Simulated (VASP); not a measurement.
# V (Im-3m) in VASP: single point with PBE

Aim: the single point of V with PBE.

Program: VASP 6.6.1. These are calculated values, not measurements. Logs are shortened: lines on timing, memory, paths and dates and some standing lists are left out, and cuts for length are marked.

## 1. The cell of the first run

The structure is cubic, space group Im-3m (No. 229). The conventional cell has a = 2.996 Å, b = 2.996 Å, c = 2.996 Å, α = 90.00°, β = 90.00°, γ = 90.00°. Within 3.4 Å of V (site symmetry m-3m) lie 14 V at 2.59 to 3.00 Å.

## 2. Single point, PBE, collinear spin, ferromagnetic start

File INCAR:

```
SYSTEM = V
ALGO     = Normal         ! electronic algorithm
EDIFF    = 1E-7           ! SCF threshold, eV
ENCUT    = 520            ! plane-wave cutoff, eV
GGA      = PE             ! functional
ISIF     = 2              ! what is computed and relaxed
ISMEAR   = 0              ! smearing method
ISPIN    = 2              ! spin polarisation
LASPH    = .True.         ! aspherical terms in the spheres
LCHARG   = .False.        ! write CHGCAR
LMAXMIX  = 4              ! l up to which the mixer works
LORBIT   = 11             ! projections on sites
LREAL    = .False.        ! projectors in reciprocal space
LWAVE    = .False.        ! write WAVECAR
MAGMOM   = 1.5 1.5        ! initial moments
NBANDS   = 24             ! bands
NELM     = 150            ! most SCF steps
PREC     = Accurate       ! precision mode
SIGMA    = 0.05           ! smearing width, eV
```

File KPOINTS:

```
k-points
0
Gamma
  14 14 14
  0 0 0
```

File POSCAR:

```
V
1.0
    2.9955350482      0.0000000000      0.0000000000
    0.0000000000      2.9955350482      0.0000000000
    0.0000000000      0.0000000000      2.9955350482
V
2
Direct
    0.0000000000      0.0000000000      0.0000000000
    0.5000000000      0.5000000000      0.5000000000
```

Potentials or basis: VASP PAW PBE potentials, release 64 (V_sv).

Launch:

```
$ cat potpaw_PBE.64/V_sv/POTCAR > POTCAR
$ mpirun -np 1 vasp_std > vasp.out
```

OUTCAR:

```text
SYSTEM = V
   EDIFF = 1E-7
   ENCUT = 520
   GGA = PE
   ISIF = 2
   ISMEAR = 0
   ISPIN = 2
   LASPH = .True.
   LORBIT = 11
   LREAL = .False.
   NELM = 150
   PREC = Accurate

 ion  position               nearest neighbor table
   1  0.000  0.000  0.000-   2 2.59   2 2.59   2 2.59   2 2.59   2 2.59   2 2.59   2 2.59   2 2.59

   2  0.500  0.500  0.500-   1 2.59   1 2.59   1 2.59   1 2.59   1 2.59   1 2.59   1 2.59   1 2.59

  LATTYP: Found a simple cubic cell.
 ALAT       =     2.9955350482

  Lattice vectors:

 A1 = (   2.9955350482,   0.0000000000,   0.0000000000)
 A2 = (   0.0000000000,   2.9955350482,   0.0000000000)
 A3 = (   0.0000000000,   0.0000000000,   2.9955350482)

Analysis of symmetry for initial positions (statically):
=====================================================================
 Subroutine PRICEL returns following result:

  LATTYP: Found a body centered cubic cell.
 ALAT       =     2.9955350482

  Lattice vectors:

 A1 = (   1.4977675241,   1.4977675241,  -1.4977675241)
 A2 = (  -1.4977675241,   1.4977675241,   1.4977675241)
 A3 = (   1.4977675241,  -1.4977675241,   1.4977675241)

   2 primitive cells build up your supercell.

 Routine SETGRP: Setting up the symmetry group for a
 simple cubic supercell.

 Subroutine GETGRP returns: Found 48 space group operations
 (whereof 48 operations were pure point group operations)
 out of a pool of 48 trial point group operations.

The static configuration has the point symmetry O_h .

Analysis of symmetry for dynamics (positions and initial velocities):
=====================================================================
 Subroutine PRICEL returns following result:

  LATTYP: Found a body centered cubic cell.
 ALAT       =     2.9955350482

  Lattice vectors:

 A1 = (   1.4977675241,   1.4977675241,  -1.4977675241)
 A2 = (  -1.4977675241,   1.4977675241,   1.4977675241)
 A3 = (   1.4977675241,  -1.4977675241,   1.4977675241)

   2 primitive cells build up your supercell.

 Routine SETGRP: Setting up the symmetry group for a
 simple cubic supercell.

 Subroutine GETGRP returns: Found 48 space group operations
 (whereof 48 operations were pure point group operations)
 out of a pool of 48 trial point group operations.

The dynamic configuration has the point symmetry O_h .

Analysis of structural, dynamic, and magnetic symmetry:
=====================================================================
 Subroutine PRICEL returns following result:

  LATTYP: Found a body centered cubic cell.
 ALAT       =     2.9955350482

  Lattice vectors:

 A1 = (   1.4977675241,   1.4977675241,  -1.4977675241)
 A2 = (  -1.4977675241,   1.4977675241,   1.4977675241)
 A3 = (   1.4977675241,  -1.4977675241,   1.4977675241)

   2 primitive cells build up your supercell.

 Routine SETGRP: Setting up the symmetry group for a
 simple cubic supercell.

 Subroutine GETGRP returns: Found 48 space group operations
 (whereof 48 operations were pure point group operations)
 out of a pool of 48 trial point group operations.

The overall configuration has the point symmetry O_h .

 Subroutine INISYM returns: Found 48 space group operations
 (whereof 48 operations are pure point group operations),
 and found     2 'primitive' translations

----------------------------------------------------------------------------------------

                                     Primitive cell

  volume of cell :      13.4398

  direct lattice vectors                    reciprocal lattice vectors
     1.497767524  1.497767524 -1.497767524     0.333830179  0.333830179  0.000000000
    -1.497767524  1.497767524  1.497767524    -0.000000000  0.333830179  0.333830179
     1.497767524 -1.497767524  1.497767524     0.333830179  0.000000000  0.333830179

  length of vectors
     2.594209450  2.594209450  2.594209450     0.472107166  0.472107166  0.472107166

  position of ions in fractional coordinates (direct lattice)
     0.000000000  0.000000000  0.000000000

  ion indices of the primitive-cell ions
   primitive index   ion index
                 1           1

----------------------------------------------------------------------------------------

 KPOINTS: k-points

Automatic generation of k-mesh.
 Grid dimensions read from file:
 generate k-points for:   14   14   14

 Generating k-lattice:

  Cartesian coordinates                     Fractional coordinates (reciprocal lattice)
     0.023845013  0.000000000  0.000000000     0.071428571  0.000000000  0.000000000
     0.000000000  0.023845013  0.000000000     0.000000000  0.071428571  0.000000000
     0.000000000  0.000000000  0.023845013     0.000000000  0.000000000  0.071428571

  Length of vectors
     0.023845013  0.023845013  0.023845013

  Shift w.r.t. Gamma in fractional coordinates (k-lattice)
     0.000000000  0.000000000  0.000000000

 Subroutine IBZKPT returns following result:
 ===========================================

 Found    120 irreducible k-points:

 Following reciprocal coordinates:
            Coordinates               Weight
  0.000000  0.000000  0.000000      1.000000
  0.071429  0.000000  0.000000      6.000000
  0.142857  0.000000  0.000000      6.000000
  0.214286  0.000000  0.000000      6.000000
  0.285714  0.000000  0.000000      6.000000
  0.357143  0.000000  0.000000      6.000000
[... 16 lines left out ...]
  0.285714  0.214286  0.000000     24.000000
  0.357143  0.214286  0.000000     24.000000
 [... further k-points ...]
   k-points           NKPTS =    120   k-points in BZ     NKDIM =    120   number of bands    NBANDS=     24
   number of dos      NEDOS =    301   number of ions     NIONS =      2
   total plane-waves  NPLWV =  13824
   dimension x,y,z NGX =    24 NGY =   24 NGZ =   24
   dimension x,y,z NGXF=    48 NGYF=   48 NGZF=   48
   ions per type =               2
   NGX,Y,Z   is equivalent  to a cutoff of  13.32, 13.32, 13.32 a.u.
   NGXF,Y,Z  is equivalent  to a cutoff of  26.64, 26.64, 26.64 a.u.
 SYSTEM =  V
   PREC   = accura    normal or accurate (medium, high low for compatibility)
   ISTART =      0    job   : 0-new  1-cont  2-samecut
   ICHARG =      2    charge: 1-file 2-atom 10-const
   ISPIN  =      2    spin polarized calculation?
   LNONCOLLINEAR =      F non collinear calculations
   LSORBIT =      F    spin-orbit coupling
   LASPH  =      T    aspherical Exc in radial PAW
   ENCUT  =  520.0 eV  38.22 Ry    6.18 a.u.   5.57  5.57  5.57*2*pi/ulx,y,z
   NELM   =    150;   NELMIN=  2; NELMDL= -5     # of ELM steps
   EDIFF  = 0.1E-06   stopping-criterion for ELM
   LREAL  =      F    real-space projection
   EDIFFG = 0.1E-05   stopping-criterion for IOM
   NSW    =      0    number of steps for IOM
   IBRION =     -1    ionic relax: 0-MD 1-quasi-New 2-CG
   NFREE  =      0    steps in history (QN), initial steepest desc. (CG)
   ISIF   =      2    stress and relaxation
   ISYM   =      2    0-nonsym 1-usesym 2-fastsym
   POTIM  = 0.5000    time-step for ionic-motion
   TEBEG  =    0.0;   TEEND  =   0.0 temperature during run
   PSTRESS=    0.0 pullay stress
   NELECT =      26.0000    total number of electrons
   NUPDOWN=      -1.0000    fix difference up-down
   EMIN   =  10.00;   EMAX   =-10.00  energy-range for DOS
   EFERMI =   0.00;   METHOD = LEGACY
   ISMEAR =     0;   SIGMA  =   0.05  broadening in eV -4-tet -1-fermi 0-gaus
   EFERMI_NEDOS =   21; number of points for ismear=-14 and -15
   IALGO  =     38    algorithm
   IMIX   =      4    mixing-type and parameters
     AMIX     =   0.40;   BMIX     =  1.00
     AMIX_MAG =   1.60;   BMIX_MAG =  1.00
  volume/ion in A,a.u.               =      13.44        90.70
  Fermi-wavevector in a.u.,A,eV,Ry     =   1.619042  3.059546 35.664926  2.621298
  Thomas-Fermi vector in A             =   2.713207
   LORBIT       =     11    0 simple, 1 ext, 2 COOP (PROOUT), +10 PAW based schemes
   GGA     = PE    functional components
   LHFCALC =     F    Hartree Fock is set to
   AEXX    =    0.0000 exact exchange contribution
   IVDW    =     0    specifies the selected vdW correction
   LEPSILON=     F    determine dielectric tensor
   LRPA    =     F    only Hartree local field effects (RPA)
 spin polarized calculation
 Gauss-broadening in eV      SIGMA  =   0.05
  energy-cutoff  :      520.00
  volume of cell :       26.88
 maximum number of plane-waves:       740
 NGX is ok and might be reduce to    24

 number of electron      25.9999989 magnetization       0.0000659

 Free energy of the ion-electron system (eV)
  ---------------------------------------------------
  ext. energy  EPLUGINS =         0.00000000
  ---------------------------------------------------
  free energy    TOTEN  =       -17.98614179 eV

  energy without entropy =      -17.98127066  energy(sigma->0) =      -17.98370622

 E-fermi :   9.7301     XC(G=0): -12.9160

 val. band max:        9.7295945266   @ k =   0.4286   0.2143   0.0000
 cond. band min:       9.7310680834   @ k =   0.4286   0.1429   0.0000
 fundamental gap:      0.0014735568
 Fermi energy:         9.7301146264

 spin component 1

 k-point     1 :       0.0000    0.0000    0.0000
  band No.  band energies     occupation
      1     -53.9771      1.00000
      2     -53.6403      1.00000
      3     -27.8925      1.00000
      4     -27.8925      1.00000
      5     -27.8925      1.00000
      6     -27.2744      1.00000
[... 16 lines left out ...]
     23      26.6934      0.00000
     24      26.6934      0.00000

 k-point     2 :       0.0714    0.0000    0.0000
  band No.  band energies     occupation
      1     -53.9721      1.00000
      2     -53.6438      1.00000
      3     -27.8932      1.00000
      4     -27.8843      1.00000
      5     -27.8843      1.00000
      6     -27.2910      1.00000
[... 16 lines left out ...]
     23      26.6937      0.00000
     24      26.9435      0.00000
[... 565 lines left out ...]
     23      25.9108      0.00000
     24      26.8041      0.00000

 k-point    24 :       0.3571    0.2143    0.0000
  band No.  band energies     occupation
      1     -53.8479      1.00000
      2     -53.7333      1.00000
      3     -28.0345      1.00000
      4     -27.8316      1.00000
      5     -27.6748      1.00000
      6     -27.5271      1.00000
[... 16 lines left out ...]
     23      25.3812      0.00000
     24      26.7307      0.00000

 [... further k-points ...]

 spin component 2

 k-point     1 :       0.0000    0.0000    0.0000
  band No.  band energies     occupation
      1     -53.9770      1.00000
      2     -53.6403      1.00000
      3     -27.8925      1.00000
      4     -27.8925      1.00000
      5     -27.8925      1.00000
      6     -27.2744      1.00000
[... 16 lines left out ...]
     23      26.6934      0.00000
     24      26.6934      0.00000

 k-point     2 :       0.0714    0.0000    0.0000
  band No.  band energies     occupation
      1     -53.9721      1.00000
      2     -53.6438      1.00000
      3     -27.8931      1.00000
      4     -27.8843      1.00000
      5     -27.8843      1.00000
      6     -27.2910      1.00000
[... 16 lines left out ...]
     23      26.6937      0.00000
     24      26.9435      0.00000
[... 565 lines left out ...]
     23      25.9108      0.00000
     24      26.8042      0.00000

 k-point    24 :       0.3571    0.2143    0.0000
  band No.  band energies     occupation
      1     -53.8479      1.00000
      2     -53.7333      1.00000
      3     -28.0344      1.00000
      4     -27.8316      1.00000
      5     -27.6748      1.00000
      6     -27.5271      1.00000
[... 16 lines left out ...]
     23      25.3813      0.00000
     24      26.7308      0.00000

 [... further k-points ...]

------------------------ aborting loop because EDIFF is reached ----------------------------------------

  FORCE on cell =-STRESS in cart. coord.  units (eV):
  Direction    XX          YY          ZZ          XY          YZ          ZX
  --------------------------------------------------------------------------------------
  -------------------------------------------------------------------------------------
  Total        0.0449542      0.0449542      0.0449542      0.0000000      0.0000000      0.0000000
  in kB        2.6795236      2.6795236      2.6795236      0.0000000      0.0000000      0.0000000
  external PRESSURE =       2.6795236 kB  Pullay stress =       0.0000000 kB

 VOLUME and BASIS-vectors are now :
 -----------------------------------------------------------------------------
  energy-cutoff  :      520.00
  volume of cell :       26.88
      direct lattice vectors                 reciprocal lattice vectors
     2.995535048  0.000000000  0.000000000     0.333830179  0.000000000  0.000000000
     0.000000000  2.995535048  0.000000000     0.000000000  0.333830179  0.000000000
     0.000000000  0.000000000  2.995535048     0.000000000  0.000000000  0.333830179

 POSITION                                       TOTAL-FORCE (eV/Angst)
 -----------------------------------------------------------------------------------
      0.00000      0.00000      0.00000        -0.000000      0.000000     -0.000000
      1.49777      1.49777      1.49777         0.000000     -0.000000      0.000000
 -----------------------------------------------------------------------------------
    total drift:                                0.000000      0.000000     -0.000000

  FREE ENERGIE OF THE ION-ELECTRON SYSTEM (eV)
  ---------------------------------------------------
  free  energy   TOTEN  =       -17.9861417873 eV

  energy  without entropy=      -17.9812706593  energy(sigma->0) =      -17.98370622

 total charge

# of ion       s       p       d       tot
------------------------------------------
    1        2.342   6.221   3.093  11.656
    2        2.342   6.221   3.093  11.656
--------------------------------------------------
tot          4.685  12.442   6.186  23.313

 magnetization (x)

# of ion       s       p       d       tot
------------------------------------------
    1        0.000   0.000   0.000   0.000
    2        0.000   0.000   0.000   0.000
--------------------------------------------------
tot          0.000   0.000   0.000   0.000
```

It took 51 s on 1 thread of Intel Xeon 6975P-C (Granite Rapids), shared host; peak memory 0.22 GiB.

Results:

```yaml
Free_energy: -17.9861 eV
Pressure: 0.3 GPa
Band_gap_on_the_k_mesh: zero (filled and empty bands overlap)
Net_moment: 0.00 μB per cell
Valence_electrons_inside_the_program's_atomic_spheres: V 11.66
```

Caveat: the moments typed at the start vanished in this run.
